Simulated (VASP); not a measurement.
# Te2Mo (P6_3/mmc) in VASP: further runs

Te2Mo is run at these levels: PBEsol+U; tasks: single point.

Everything below comes from runs of VASP 6.6.1. Logs are shortened: lines on timing, memory, paths and dates and some standing lists are left out, and cuts for length are marked.

### Step 1. The cell of the first run

It takes space group P6_3/mmc (No. 194, hexagonal). The conventional cell has a = 3.518 Å, b = 3.518 Å, c = 13.974 Å, α = 90.00°, β = 90.00°, γ = 120.00°. Within 3.7 Å of Te (site symmetry 3m) lie 3 Mo at 2.72 Å and 7 Te at 3.52 to 3.61 Å. Within 3.6 Å of Mo (site symmetry -6m2) lie 6 Te at 2.72 Å and 6 Mo at 3.52 Å.

### Step 2. Single point, PBEsol+U, collinear spin

Contents of INCAR:

```
PREC = Accurate ; ENCUT = 500
EDIFF = 1E-6 ; ISMEAR = 0
SIGMA = 0.05 ; LREAL = F
LASPH = T ; NELM = 200
ALGO = Normal ; ISIF = 2
LWAVE = F ; LCHARG = T
ISPIN = 2 ; MAGMOM = -0.22 -0.22 -0.22 -0.22 0.8 0.8
LORBIT = 11 ; LMAXMIX = 4
LDAU = T ; LDAUTYPE = 2
LDAUL = -1 2 ; LDAUU = 0 7
LDAUJ = 0 0 ; LDAUPRINT = 1
GGA = PS ; LELF = T
LVHAR = T ; NBANDS = 39
GGA_COMPAT = F
```

Contents of KPOINTS:

```
Automatic mesh
0
Gamma
  6 6 2
```

Contents of POSCAR:

```
Te2Mo
1.0
    3.5181997400      0.0000000000      0.0000000000
   -1.7590998700      3.0468503500      0.0000000000
    0.0000000000      0.0000000000     13.9735999500
Te Mo
4 2
Direct
    0.3333333333      0.6666666667      0.6210000000
    0.6666666667      0.3333333333      0.1210000000
    0.3333333333      0.6666666667      0.8790000000
    0.6666666667      0.3333333333      0.3790000000
    0.3333333333      0.6666666667      0.2500000000
    0.6666666667      0.3333333333      0.7500000000
```

Potentials or basis: VASP PAW PBE potentials, release 64 (Te, Mo_sv).

Launch:

```sh
$ cat potpaw_PBE.64/Te/POTCAR potpaw_PBE.64/Mo_sv/POTCAR > POTCAR
$ mpirun -np 1 vasp_std > vasp.out
```

OUTCAR:

```text
PREC = Accurate
   ENCUT = 500
   EDIFF = 1E-6
   ISMEAR = 0
   LREAL = F
   LASPH = T
   NELM = 200
   ISIF = 2
   ISPIN = 2
   LORBIT = 11
   GGA = PS

 ion  position               nearest neighbor table
   1  0.333  0.667  0.621-   6 2.72   6 2.72   6 2.72   3 3.61
   2  0.667  0.333  0.121-   5 2.72   5 2.72   5 2.72   4 3.61
   3  0.333  0.667  0.879-   6 2.72   6 2.72   6 2.72   1 3.61
   4  0.667  0.333  0.379-   5 2.72   5 2.72   5 2.72   2 3.61
   5  0.333  0.667  0.250-   2 2.72   4 2.72   2 2.72   4 2.72   2 2.72   4 2.72
   6  0.667  0.333  0.750-   1 2.72   3 2.72   1 2.72   3 2.72   1 2.72   3 2.72

  LATTYP: Found a hexagonal cell.
 ALAT       =     3.5181997400
 C/A-ratio  =     3.9718040426

  Lattice vectors:

 A1 = (   3.5181997400,   0.0000000000,   0.0000000000)
 A2 = (  -1.7590998700,   3.0468503500,   0.0000000000)
 A3 = (   0.0000000000,   0.0000000000,  13.9735999500)

Analysis of symmetry for initial positions (statically):
=====================================================================
 Subroutine PRICEL returns:
 Original cell was already a primitive cell.

 Routine SETGRP: Setting up the symmetry group for a
 hexagonal supercell.

 Subroutine GETGRP returns: Found 24 space group operations
 (whereof 12 operations were pure point group operations)
 out of a pool of 24 trial point group operations.

The static configuration has the point symmetry D_3d.
 The point group associated with its full space group is D_6h.

Analysis of symmetry for dynamics (positions and initial velocities):
=====================================================================
 Subroutine PRICEL returns:
 Original cell was already a primitive cell.

 Routine SETGRP: Setting up the symmetry group for a
 hexagonal supercell.

 Subroutine GETGRP returns: Found 24 space group operations
 (whereof 12 operations were pure point group operations)
 out of a pool of 24 trial point group operations.

The dynamic configuration has the point symmetry D_3d.
 The point group associated with its full space group is D_6h.

Analysis of structural, dynamic, and magnetic symmetry:
=====================================================================
 Subroutine PRICEL returns:
 Original cell was already a primitive cell.

 Routine SETGRP: Setting up the symmetry group for a
 hexagonal supercell.

 Subroutine GETGRP returns: Found 24 space group operations
 (whereof 12 operations were pure point group operations)
 out of a pool of 24 trial point group operations.

The overall configuration has the point symmetry D_3d.
 The point group associated with its full space group is D_6h.

 Subroutine INISYM returns: Found 24 space group operations
 (whereof 12 operations are pure point group operations),
 and found     1 'primitive' translations

----------------------------------------------------------------------------------------

                                     Primitive cell

  volume of cell :     149.7890

  direct lattice vectors                    reciprocal lattice vectors
     3.518199740  0.000000000  0.000000000     0.284236278  0.164103892  0.000000000
    -1.759099870  3.046850350  0.000000000     0.000000000  0.328207783  0.000000000
     0.000000000  0.000000000 13.973599950     0.000000000  0.000000000  0.071563520

  length of vectors
     3.518199740  3.518199740 13.973599950     0.328207783  0.328207783  0.071563520

  position of ions in fractional coordinates (direct lattice)
     0.333333333  0.666666667  0.621000000
     0.666666667  0.333333333  0.121000000
     0.333333333  0.666666667  0.879000000
     0.666666667  0.333333333  0.379000000
     0.333333333  0.666666667  0.250000000
     0.666666667  0.333333333  0.750000000

  ion indices of the primitive-cell ions
   primitive index   ion index
                 1           1
                 2           2
                 3           3
                 4           4
                 5           5
                 6           6

[... 101 lines left out ...]
   NGX = 13   NGY = 13   NGZ = 51

 number of electron      51.9999997 magnetization      -0.0007591

atom =   5  type =  2  l = 2

 onsite density matrix

spin component  1

  0.3816  0.0000  0.0000  0.0000 -0.0000
  0.0000  0.3997  0.0000 -0.0000 -0.0000
  0.0000  0.0000  0.3734  0.0000 -0.0000
  0.0000 -0.0000  0.0000  0.3997  0.0000
 -0.0000 -0.0000 -0.0000  0.0000  0.3816

spin component  2

  0.3790  0.0000  0.0000 -0.0000 -0.0000
  0.0000  0.3995 -0.0000 -0.0000  0.0000
  0.0000 -0.0000  0.3773 -0.0000 -0.0000
 -0.0000 -0.0000 -0.0000  0.3995 -0.0000
 -0.0000  0.0000 -0.0000 -0.0000  0.3790

 occupancies and eigenvectors

  o =  0.3734  v =  0.0000  0.0000 -1.0000 -0.0000 -0.0000  0.0000  0.0000  0.0000  0.0000  0.0000      0.0000  0.0000  0.0000  0.0000  0.0000  0.0000  0.0000  0.0000  0.0000  0.0000
  o =  0.3773  v =  0.0000  0.0000  0.0000  0.0000  0.0000  0.0000 -0.0000 -1.0000 -0.0000 -0.0000      0.0000  0.0000  0.0000  0.0000  0.0000  0.0000  0.0000  0.0000  0.0000  0.0000
  o =  0.3790  v =  0.0000  0.0000  0.0000  0.0000  0.0000  0.0203  0.0000 -0.0000  0.0000  0.9998      0.0000  0.0000  0.0000  0.0000  0.0000  0.0000  0.0000  0.0000  0.0000  0.0000
  o =  0.3790  v =  0.0000  0.0000  0.0000  0.0000  0.0000  0.9998 -0.0000  0.0000  0.0000 -0.0203      0.0000  0.0000  0.0000  0.0000  0.0000  0.0000  0.0000  0.0000  0.0000  0.0000
  o =  0.3816  v =  0.0221  0.0000 -0.0000  0.0000  0.9998  0.0000  0.0000  0.0000  0.0000  0.0000      0.0000  0.0000  0.0000  0.0000  0.0000  0.0000  0.0000  0.0000  0.0000  0.0000
  o =  0.3816  v =  0.9998 -0.0000  0.0000 -0.0000 -0.0221  0.0000  0.0000  0.0000  0.0000  0.0000      0.0000  0.0000  0.0000  0.0000  0.0000  0.0000  0.0000  0.0000  0.0000  0.0000
  o =  0.3995  v =  0.0000  0.0000  0.0000  0.0000  0.0000 -0.0000 -1.0000  0.0000 -0.0000  0.0000      0.0000  0.0000  0.0000  0.0000  0.0000  0.0000  0.0000  0.0000  0.0000  0.0000
  o =  0.3995  v =  0.0000  0.0000  0.0000  0.0000  0.0000 -0.0000 -0.0000 -0.0000  1.0000 -0.0000      0.0000  0.0000  0.0000  0.0000  0.0000  0.0000  0.0000  0.0000  0.0000  0.0000
  o =  0.3997  v = -0.0000 -1.0000 -0.0000 -0.0000  0.0000  0.0000  0.0000  0.0000  0.0000  0.0000      0.0000  0.0000  0.0000  0.0000  0.0000  0.0000  0.0000  0.0000  0.0000  0.0000
  o =  0.3997  v =  0.0000 -0.0000 -0.0000  1.0000  0.0000  0.0000  0.0000  0.0000  0.0000  0.0000      0.0000  0.0000  0.0000  0.0000  0.0000  0.0000  0.0000  0.0000  0.0000  0.0000

atom =   6  type =  2  l = 2

 onsite density matrix

spin component  1

  0.3816 -0.0000  0.0000  0.0000 -0.0000
 -0.0000  0.3997 -0.0000 -0.0000  0.0000
  0.0000 -0.0000  0.3734 -0.0000 -0.0000
  0.0000 -0.0000 -0.0000  0.3997 -0.0000
 -0.0000  0.0000 -0.0000 -0.0000  0.3816

spin component  2

  0.3790  0.0000  0.0000 -0.0000 -0.0000
  0.0000  0.3995  0.0000 -0.0000  0.0000
  0.0000  0.0000  0.3773 -0.0000 -0.0000
 -0.0000 -0.0000 -0.0000  0.3995  0.0000
 -0.0000  0.0000 -0.0000  0.0000  0.3790

 occupancies and eigenvectors

  o =  0.3734  v =  0.0000 -0.0000 -1.0000 -0.0000 -0.0000  0.0000  0.0000  0.0000  0.0000  0.0000      0.0000  0.0000  0.0000  0.0000  0.0000  0.0000  0.0000  0.0000  0.0000  0.0000
  o =  0.3773  v =  0.0000  0.0000  0.0000  0.0000  0.0000  0.0000  0.0000 -1.0000  0.0000 -0.0000      0.0000  0.0000  0.0000  0.0000  0.0000  0.0000  0.0000  0.0000  0.0000  0.0000
  o =  0.3790  v =  0.0000  0.0000  0.0000  0.0000  0.0000  0.0264  0.0000 -0.0000 -0.0000  0.9997      0.0000  0.0000  0.0000  0.0000  0.0000  0.0000  0.0000  0.0000  0.0000  0.0000
  o =  0.3790  v =  0.0000  0.0000  0.0000  0.0000  0.0000  0.9997 -0.0000  0.0000  0.0000 -0.0264      0.0000  0.0000  0.0000  0.0000  0.0000  0.0000  0.0000  0.0000  0.0000  0.0000
  o =  0.3816  v = -0.0278  0.0000  0.0000 -0.0000 -0.9996  0.0000  0.0000  0.0000  0.0000  0.0000      0.0000  0.0000  0.0000  0.0000  0.0000  0.0000  0.0000  0.0000  0.0000  0.0000
  o =  0.3816  v =  0.9996  0.0000  0.0000 -0.0000 -0.0278  0.0000  0.0000  0.0000  0.0000  0.0000      0.0000  0.0000  0.0000  0.0000  0.0000  0.0000  0.0000  0.0000  0.0000  0.0000
  o =  0.3995  v =  0.0000  0.0000  0.0000  0.0000  0.0000 -0.0000 -1.0000 -0.0000 -0.0000  0.0000      0.0000  0.0000  0.0000  0.0000  0.0000  0.0000  0.0000  0.0000  0.0000  0.0000
  o =  0.3995  v =  0.0000  0.0000  0.0000  0.0000  0.0000 -0.0000 -0.0000  0.0000  1.0000  0.0000      0.0000  0.0000  0.0000  0.0000  0.0000  0.0000  0.0000  0.0000  0.0000  0.0000
  o =  0.3997  v = -0.0000  1.0000 -0.0000  0.0000  0.0000  0.0000  0.0000  0.0000  0.0000  0.0000      0.0000  0.0000  0.0000  0.0000  0.0000  0.0000  0.0000  0.0000  0.0000  0.0000
  o =  0.3997  v =  0.0000 -0.0000 -0.0000  1.0000  0.0000  0.0000  0.0000  0.0000  0.0000  0.0000      0.0000  0.0000  0.0000  0.0000  0.0000  0.0000  0.0000  0.0000  0.0000  0.0000

 number of electron      51.9999997 magnetization       0.0001528

 Free energy of the ion-electron system (eV)
  ---------------------------------------------------
  ext. energy  EPLUGINS =         0.00000000
  ---------------------------------------------------
  free energy    TOTEN  =       -22.64889620 eV

  energy without entropy =      -22.64889620  energy(sigma->0) =      -22.64889620

 E-fermi :   8.5636     XC(G=0): -10.5893

 val. band max:        8.2638804912   @ k =   0.0000   0.0000   0.0000
 cond. band min:       9.0012279152   @ k =   0.1667   0.1667   0.0000
 fundamental gap:      0.7373474241
 Fermi energy:         8.5636111274

 spin component 1

 k-point     1 :       0.0000    0.0000    0.0000
  band No.  band energies     occupation
      1     -53.3531      1.00000
      2     -53.3531      1.00000
      3     -27.5072      1.00000
      4     -27.5072      1.00000
      5     -27.3978      1.00000
      6     -27.3978      1.00000
[... 563 lines left out ...]
     37      13.7609      0.00000
     38      13.7609      0.00000
 Fermi energy:         8.5636111274

 spin component 2

 k-point     1 :       0.0000    0.0000    0.0000
  band No.  band energies     occupation
      1     -53.3524      1.00000
      2     -53.3524      1.00000
      3     -27.5100      1.00000
      4     -27.5100      1.00000
      5     -27.3951      1.00000
      6     -27.3951      1.00000
[... 563 lines left out ...]
     37      13.7600      0.00000
     38      13.7600      0.00000
 [bands above 38 left out]

------------------------ aborting loop because EDIFF is reached ----------------------------------------

  FORCE on cell =-STRESS in cart. coord.  units (eV):
  Direction    XX          YY          ZZ          XY          YZ          ZX
  --------------------------------------------------------------------------------------
  -------------------------------------------------------------------------------------
  Total        0.9599574      0.9599574      2.4175167     -0.0000000      0.0000000      0.0000000
  in kB       10.2679234     10.2679234     25.8583103     -0.0000000      0.0000000      0.0000000
  external PRESSURE =      15.4647191 kB  Pullay stress =       0.0000000 kB

 VOLUME and BASIS-vectors are now :
 -----------------------------------------------------------------------------
  energy-cutoff  :      500.00
  volume of cell :      149.79
      direct lattice vectors                 reciprocal lattice vectors
     3.518199740  0.000000000  0.000000000     0.284236278  0.164103892  0.000000000
    -1.759099870  3.046850350  0.000000000     0.000000000  0.328207783  0.000000000
     0.000000000  0.000000000 13.973599950     0.000000000  0.000000000  0.071563520

 POSITION                                       TOTAL-FORCE (eV/Angst)
 -----------------------------------------------------------------------------------
     -0.00000      2.03123      8.67761         0.000000      0.000000     -0.330326
      1.75910      1.01562      1.69081         0.000000      0.000000     -0.330326
     -0.00000      2.03123     12.28279         0.000000      0.000000      0.330326
      1.75910      1.01562      5.29599         0.000000      0.000000      0.330326
     -0.00000      2.03123      3.49340         0.000000     -0.000000     -0.000000
      1.75910      1.01562     10.48020        -0.000000      0.000000     -0.000000
 -----------------------------------------------------------------------------------
    total drift:                               -0.000000      0.000000     -0.000000

  FREE ENERGIE OF THE ION-ELECTRON SYSTEM (eV)
  ---------------------------------------------------
  free  energy   TOTEN  =       -22.6488962004 eV

  energy  without entropy=      -22.6488962004  energy(sigma->0) =      -22.64889620

 total charge

# of ion       s       p       d       tot
------------------------------------------
    1        1.386   1.986   0.066   3.438
    2        1.386   1.986   0.066   3.438
    3        1.386   1.986   0.066   3.438
    4        1.386   1.986   0.066   3.438
    5        2.273   6.159   3.824  12.255
    6        2.273   6.159   3.824  12.255
--------------------------------------------------
tot         10.089  20.261   7.913  38.263

 magnetization (x)

# of ion       s       p       d       tot
------------------------------------------
    1        0.000  -0.001   0.000  -0.001
    2        0.000  -0.001   0.000  -0.001
    3        0.000  -0.001   0.000  -0.001
    4        0.000  -0.001   0.000  -0.001
    5       -0.000  -0.000   0.002   0.002
    6       -0.000  -0.000   0.002   0.002
--------------------------------------------------
tot         -0.000  -0.002   0.003   0.001
```

Run time: 11 min. Hardware: 1 thread of Oxide Virtual Turin-like, shared host; peak memory 0.37 GiB.

What came out:

| Quantity | Value |
| --- | --- |
| Free energy | -22.6489 eV |
| Pressure | 1.5 GPa |
| Largest force | 0.330 eV/Å |
| Band gap on the k mesh | 0.74 eV (least direct gap 1.03 eV) |
| Net moment | 0.00 μB per cell |
| Valence electrons inside the program's atomic spheres | Te 3.44; Mo 12.26 |

Forces in eV/Å, atoms in the order of the input:
```
Te   0.000  0.000 -0.330
Te   0.000  0.000 -0.330
Te   0.000  0.000  0.330
Te   0.000  0.000  0.330
Mo   0.000  0.000  0.000
Mo   0.000  0.000  0.000
```

Levels at points of the mesh, in eV from the valence-band top:
Spin up:
```csv
k point,band 23,band 24,band 25,band 26,band 27,band 28,band 29,band 30
"(0.00, 0.00, 0.00)",-1.12,-1.06,-0.52,0.00,2.76,2.76,2.88,2.88
"(0.50, 0.00, 0.00)",-1.20,-1.08,-0.79,-0.51,1.26,1.31,1.47,1.78
"(0.00, 0.00, 0.50)",-1.14,-1.14,-0.12,-0.12,2.79,2.79,2.79,2.79
"(0.50, 0.00, 0.50)",-1.12,-1.12,-0.65,-0.65,1.28,1.28,1.64,1.64
```
Spin down:
```tsv
k point	band 24	band 25	band 26	band 27	band 28	band 29
(0.00, 0.00, 0.00)	-1.08	-0.52	-0.02	2.76	2.76	2.88
(0.50, 0.00, 0.00)	-1.08	-0.79	-0.50	1.28	1.33	1.46
(0.00, 0.00, 0.50)	-1.14	-0.14	-0.14	2.79	2.79	2.79
(0.50, 0.00, 0.50)	-1.12	-0.65	-0.65	1.30	1.30	1.63
```

Eigenvalues of the final occupation matrices:
```tsv
site	spin	trace	eigenvalues
site 5 d	1	1.94	0.37 0.38 0.38 0.40 0.40
site 5 d	2	1.93	0.38 0.38 0.38 0.40 0.40
site 6 d	1	1.94	0.37 0.38 0.38 0.40 0.40
site 6 d	2	1.93	0.38 0.38 0.38 0.40 0.40
```

Caveat: the PAW data sets were made with another functional, which shifts forces and pressure a little; spin-orbit coupling is left out, which moves the levels of the heavy elements; this functional lacks dispersion, which binds layers or chains, so the pressure and a relaxed spacing across them are unreliable; the U is typed as a test and isn't derived for this compound. A k mesh can miss the band edges.

[end of part 1 of 2]
